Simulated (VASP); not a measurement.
# Pb (Fm-3m) in VASP: relaxation of cell and atoms with PBEsol

Aim: the relaxation of cell and atoms of Pb with PBEsol.

Everything below comes from runs of VASP 6.6.1. Logs are shortened: lines on timing, memory, paths and dates and some standing lists are left out, and cuts for length are marked.

### 1 The cell of the first run

Symmetry: Fm-3m, No. 225, cubic system. The conventional cell has a = 4.934 Å, b = 4.934 Å, c = 4.934 Å, α = 90.00°, β = 90.00°, γ = 90.00°. Within 4.6 Å of Pb (site symmetry m-3m) lie 12 Pb at 3.49 Å.

### 2 Relaxation of cell and atoms, PBEsol

The input, INCAR:

```
SYSTEM = Pb
PREC     = Accurate       ! precision mode
ENCUT    = 600            ! plane-wave cutoff, eV
EDIFF    = 1E-6           ! SCF threshold, eV
ISMEAR   = 0              ! smearing method
SIGMA    = 0.1            ! smearing width, eV
LREAL    = .FALSE.        ! projectors in reciprocal space
LASPH    = .TRUE.         ! aspherical terms in the spheres
NELM     = 80             ! most SCF steps
ALGO     = Fast           ! electronic algorithm
ISIF     = 3              ! what is computed and relaxed
LWAVE    = .FALSE.        ! write WAVECAR
LCHARG   = .FALSE.        ! write CHGCAR
GGA      = PS             ! functional
IBRION   = 2              ! ionic algorithm
NSW      = 80             ! ionic steps
EDIFFG   = -0.01          ! ionic threshold
```

The input, KPOINTS:

```
regular mesh
0
G
  14 14 14
  0 0 0
```

The input, POSCAR:

```
Pb
1.0
    0.0000000000      2.4670795427      2.4670795427
    2.4670795427      0.0000000000      2.4670795427
    2.4670795427      2.4670795427      0.0000000000
Pb
1
Direct
    0.0000000000      0.0000000000      0.0000000000
```

Potentials or basis: VASP PAW PBE potentials, release 64 (Pb_d).

The run is started by

```bash
$ cat potpaw_PBE.64/Pb_d/POTCAR > POTCAR
$ mpirun -np 1 vasp_std > vasp.out
```

OUTCAR:

```text
SYSTEM = Pb
   PREC = Accurate
   ENCUT = 600
   EDIFF = 1E-6
   ISMEAR = 0
   LREAL = .FALSE.
   LASPH = .TRUE.
   NELM = 80
   ISIF = 3
   GGA = PS
   IBRION = 2
   NSW = 80
   EDIFFG = -0.01

 ion  position               nearest neighbor table
   1  0.000  0.000  0.000-

  LATTYP: Found a face centered cubic cell.
 ALAT       =     4.9341590854

  Lattice vectors:

 A1 = (   0.0000000000,   2.4670795427,   2.4670795427)
 A2 = (   2.4670795427,   0.0000000000,   2.4670795427)
 A3 = (   2.4670795427,   2.4670795427,   0.0000000000)

Analysis of symmetry for initial positions (statically):
=====================================================================
 Subroutine PRICEL returns:
 Original cell was already a primitive cell.

 Routine SETGRP: Setting up the symmetry group for a
 face centered cubic supercell.

 Subroutine GETGRP returns: Found 48 space group operations
 (whereof 48 operations were pure point group operations)
 out of a pool of 48 trial point group operations.

The static configuration has the point symmetry O_h .

Analysis of symmetry for dynamics (positions and initial velocities):
=====================================================================
 Subroutine PRICEL returns:
 Original cell was already a primitive cell.

 Routine SETGRP: Setting up the symmetry group for a
 face centered cubic supercell.

 Subroutine GETGRP returns: Found 48 space group operations
 (whereof 48 operations were pure point group operations)
 out of a pool of 48 trial point group operations.

The dynamic configuration has the point symmetry O_h .

 Subroutine INISYM returns: Found 48 space group operations
 (whereof 48 operations are pure point group operations),
 and found     1 'primitive' translations

----------------------------------------------------------------------------------------

                                     Primitive cell

  volume of cell :      30.0317

  direct lattice vectors                    reciprocal lattice vectors
     0.000000000  2.467079543  2.467079543    -0.202668780  0.202668780  0.202668780
     2.467079543  0.000000000  2.467079543     0.202668780 -0.202668780  0.202668780
     2.467079543  2.467079543  0.000000000     0.202668780  0.202668780 -0.202668780

  length of vectors
     3.488977349  3.488977349  3.488977349     0.351032623  0.351032623  0.351032623

  position of ions in fractional coordinates (direct lattice)
     0.000000000  0.000000000  0.000000000

  ion indices of the primitive-cell ions
   primitive index   ion index
                 1           1

----------------------------------------------------------------------------------------

 KPOINTS: regular mesh

Automatic generation of k-mesh.
 Grid dimensions read from file:
 generate k-points for:   14   14   14

 Generating k-lattice:

  Cartesian coordinates                     Fractional coordinates (reciprocal lattice)
    -0.014476341  0.014476341  0.014476341     0.071428571  0.000000000  0.000000000
     0.014476341 -0.014476341  0.014476341     0.000000000  0.071428571  0.000000000
     0.014476341  0.014476341 -0.014476341     0.000000000  0.000000000  0.071428571

  Length of vectors
     0.025073759  0.025073759  0.025073759

  Shift w.r.t. Gamma in fractional coordinates (k-lattice)
     0.000000000  0.000000000  0.000000000

 Subroutine IBZKPT returns following result:
 ===========================================

 Found    104 irreducible k-points:

 Following reciprocal coordinates:
            Coordinates               Weight
  0.000000  0.000000  0.000000      1.000000
  0.071429  0.000000  0.000000      8.000000
  0.142857  0.000000  0.000000      8.000000
  0.214286  0.000000  0.000000      8.000000
  0.285714  0.000000  0.000000      8.000000
  0.357143  0.000000  0.000000      8.000000
[... 16 lines left out ...]
  0.214286  0.142857  0.000000     24.000000
  0.285714  0.142857  0.000000     24.000000
 [... further k-points ...]
   k-points           NKPTS =    104   k-points in BZ     NKDIM =    104   number of bands    NBANDS=     11
   number of dos      NEDOS =    301   number of ions     NIONS =      1
   total plane-waves  NPLWV =  21952
   dimension x,y,z NGX =    28 NGY =   28 NGZ =   28
   dimension x,y,z NGXF=    56 NGYF=   56 NGZF=   56
   ions per type =               1
   NGX,Y,Z   is equivalent  to a cutoff of  13.34, 13.34, 13.34 a.u.
   NGXF,Y,Z  is equivalent  to a cutoff of  26.68, 26.68, 26.68 a.u.
 SYSTEM =  Pb
   PREC   = accura    normal or accurate (medium, high low for compatibility)
   ISTART =      0    job   : 0-new  1-cont  2-samecut
   ICHARG =      2    charge: 1-file 2-atom 10-const
   ISPIN  =      1    spin polarized calculation?
   LNONCOLLINEAR =      F non collinear calculations
   LSORBIT =      F    spin-orbit coupling
   LASPH  =      T    aspherical Exc in radial PAW
   ENCUT  =  600.0 eV  44.10 Ry    6.64 a.u.   6.97  6.97  6.97*2*pi/ulx,y,z
   NELM   =     80;   NELMIN=  2; NELMDL= -5     # of ELM steps
   EDIFF  = 0.1E-05   stopping-criterion for ELM
   LREAL  =      F    real-space projection
   EDIFFG = -.1E-01   stopping-criterion for IOM
   NSW    =     80    number of steps for IOM
   IBRION =      2    ionic relax: 0-MD 1-quasi-New 2-CG
   NFREE  =      1    steps in history (QN), initial steepest desc. (CG)
   ISIF   =      3    stress and relaxation
   ISYM   =      2    0-nonsym 1-usesym 2-fastsym
   POTIM  = 0.5000    time-step for ionic-motion
   TEBEG  =    0.0;   TEEND  =   0.0 temperature during run
   PSTRESS=    0.0 pullay stress
   NELECT =      14.0000    total number of electrons
   NUPDOWN=      -1.0000    fix difference up-down
   EMIN   =  10.00;   EMAX   =-10.00  energy-range for DOS
   EFERMI =   0.00;   METHOD = LEGACY
   ISMEAR =     0;   SIGMA  =   0.10  broadening in eV -4-tet -1-fermi 0-gaus
   EFERMI_NEDOS =   21; number of points for ismear=-14 and -15
   IALGO  =     68    algorithm
   IMIX   =      4    mixing-type and parameters
     AMIX     =   0.40;   BMIX     =  1.00
     AMIX_MAG =   1.60;   BMIX_MAG =  1.00
  volume/ion in A,a.u.               =      30.03       202.66
  Fermi-wavevector in a.u.,A,eV,Ry     =   1.269378  2.398777 21.923352  1.611321
  Thomas-Fermi vector in A             =   2.402423
   LORBIT       =      0    0 simple, 1 ext, 2 COOP (PROOUT), +10 PAW based schemes
   GGA     = PS    functional components
   LHFCALC =     F    Hartree Fock is set to
   AEXX    =    0.0000 exact exchange contribution
   IVDW    =     0    specifies the selected vdW correction
   LEPSILON=     F    determine dielectric tensor
   LRPA    =     F    only Hartree local field effects (RPA)
 conjugate gradient relaxation of ions
 non-spin polarized calculation
 RMM-DIIS sequential band-by-band and
 Gauss-broadening in eV      SIGMA  =   0.10
  energy-cutoff  :      600.00
  volume of cell :       30.03
 maximum number of plane-waves:      1018
   NGX = 13   NGY = 13   NGZ = 13

--------------------------------------- Ionic step        1  -------------------------------------------

 number of electron      13.9999999 magnetization

 Free energy of the ion-electron system (eV)
  ---------------------------------------------------
  ext. energy  EPLUGINS =         0.00000000
  ---------------------------------------------------
  free energy    TOTEN  =        -4.00379906 eV

  energy without entropy =       -4.00171778  energy(sigma->0) =       -4.00275842

------------------------ aborting loop because EDIFF is reached ----------------------------------------

  FORCE on cell =-STRESS in cart. coord.  units (eV):
  Direction    XX          YY          ZZ          XY          YZ          ZX
  --------------------------------------------------------------------------------------
  -------------------------------------------------------------------------------------
  Total        0.0151183      0.0151183      0.0151183      0.0000000      0.0000000      0.0000000
  in kB        0.8065530      0.8065530      0.8065530      0.0000000      0.0000000      0.0000000
  external PRESSURE =       0.8065530 kB  Pullay stress =       0.0000000 kB

 VOLUME and BASIS-vectors are now :
 -----------------------------------------------------------------------------
  energy-cutoff  :      600.00
  volume of cell :       30.03
      direct lattice vectors                 reciprocal lattice vectors
     0.000000000  2.467079543  2.467079543    -0.202668780  0.202668780  0.202668780
     2.467079543  0.000000000  2.467079543     0.202668780 -0.202668780  0.202668780
     2.467079543  2.467079543  0.000000000     0.202668780  0.202668780 -0.202668780
[... 36 lines left out ...]
 POSITION                                       TOTAL-FORCE (eV/Angst)
 -----------------------------------------------------------------------------------
      2.46888      2.46888      4.93776        -0.000000      0.000000      0.000000
 -----------------------------------------------------------------------------------
    total drift:                                0.000000     -0.000000      0.000000

  FREE ENERGIE OF THE ION-ELECTRON SYSTEM (eV)
  ---------------------------------------------------
  free  energy   TOTEN  =        -4.0037824856 eV

  energy  without entropy=       -4.0016901498  energy(sigma->0) =       -4.00273632

--------------------------------------- Ionic step        3  -------------------------------------------

 number of electron      13.9999999 magnetization

 Free energy of the ion-electron system (eV)
  ---------------------------------------------------
  ext. energy  EPLUGINS =         0.00000000
  ---------------------------------------------------
  free energy    TOTEN  =        -4.00379831 eV

  energy without entropy =       -4.00171422  energy(sigma->0) =       -4.00275626

 E-fermi :   7.2354     XC(G=0): -10.3846

 val. band max:        7.2330730593   @ k =  -0.2857   0.2857   0.0714
 cond. band min:       7.2500127241   @ k =   0.3571   0.2143   0.0000
 fundamental gap:      0.0169396649
 Fermi energy:         7.2354394505

 k-point     1 :       0.0000    0.0000    0.0000
  band No.  band energies     occupation
      1      -9.7905      2.00000
      2      -9.7905      2.00000
      3      -9.7905      2.00000
      4      -9.6446      2.00000
      5      -9.6446      2.00000
      6      -4.6280      2.00000
      7      14.6855      0.00000
      8      14.6855      0.00000
      9      14.6855      0.00000
     10      16.9718      0.00000
     11      18.6346      0.00000

 k-point     2 :       0.0714    0.0000    0.0000
  band No.  band energies     occupation
      1      -9.7908      2.00000
      2      -9.7828      2.00000
      3      -9.7828      2.00000
      4      -9.6451      2.00000
      5      -9.6451      2.00000
      6      -4.5287      2.00000
      7      13.4783      0.00000
      8      14.5603      0.00000
      9      14.5603      0.00000
     10      16.7495      0.00000
     11      19.1575      0.00000
[... 295 lines left out ...]
 k-point    24 :       0.2857    0.1429    0.0000
  band No.  band energies     occupation
      1      -9.8336      2.00000
      2      -9.7306      2.00000
      3      -9.7012      2.00000
      4      -9.6581      2.00000
      5      -9.5730      2.00000
      6      -3.1789      2.00000
      7       8.4588      0.00000
      8      11.9620      0.00000
      9      12.2218      0.00000
     10      15.6505      0.00000
     11      17.2709      0.00000

 [... further k-points ...]

------------------------ aborting loop because EDIFF is reached ----------------------------------------

  FORCE on cell =-STRESS in cart. coord.  units (eV):
  Direction    XX          YY          ZZ          XY          YZ          ZX
  --------------------------------------------------------------------------------------
  -------------------------------------------------------------------------------------
  Total       -0.0066643     -0.0066643     -0.0066643      0.0000000     -0.0000000      0.0000000
  in kB       -0.3553370     -0.3553370     -0.3553370      0.0000000     -0.0000000      0.0000000
  external PRESSURE =      -0.3553370 kB  Pullay stress =       0.0000000 kB

 VOLUME and BASIS-vectors are now :
 -----------------------------------------------------------------------------
  energy-cutoff  :      600.00
  volume of cell :       30.05
      direct lattice vectors                 reciprocal lattice vectors
     0.000000000  2.467540830  2.467540830    -0.202630892  0.202630892  0.202630892
     2.467540830  0.000000000  2.467540830     0.202630892 -0.202630892  0.202630892
     2.467540830  2.467540830  0.000000000     0.202630892  0.202630892 -0.202630892

 POSITION                                       TOTAL-FORCE (eV/Angst)
 -----------------------------------------------------------------------------------
      0.00000      0.00000      0.00000        -0.000000      0.000000      0.000000
 -----------------------------------------------------------------------------------
    total drift:                                0.000000     -0.000000      0.000000

  FREE ENERGIE OF THE ION-ELECTRON SYSTEM (eV)
  ---------------------------------------------------
  free  energy   TOTEN  =        -4.0037983079 eV

  energy  without entropy=       -4.0017142181  energy(sigma->0) =       -4.00275626

 reached required accuracy - stopping structural energy minimisation
```

Wall time 30 s (1 thread of Intel Xeon 6975P-C (Granite Rapids), shared host); peak memory 0.18 GiB.

Results:

- Free energy: -4.0038 eV
- Relaxed volume: 30.05 Å³/atom
- Relaxed cell: a = 3.490 Å, b = 3.490 Å, c = 3.490 Å, α = 60.00°, β = 60.00°, γ = 60.00°
- Space group after relaxing (to 0.1 Å): Fm-3m (No. 225)
- Ionic steps: 3
- Pressure after relaxing: 0.0 GPa
- Band gap on the k mesh: zero (bands 7 and 8 overlap by 9.07 eV)

Final structure:
```xyz
1
Lattice="0.0000 2.4675 2.4675 2.4675 0.0000 2.4675 2.4675 2.4675 0.0000" Properties=species:S:1:pos:R:3 pbc="T T T"
Pb    0.0000    0.0000    0.0000
```

Caveat: the PAW data sets were made with another functional, which shifts forces and pressure a little; spin-orbit coupling is left out, which moves the levels of the heavy elements.
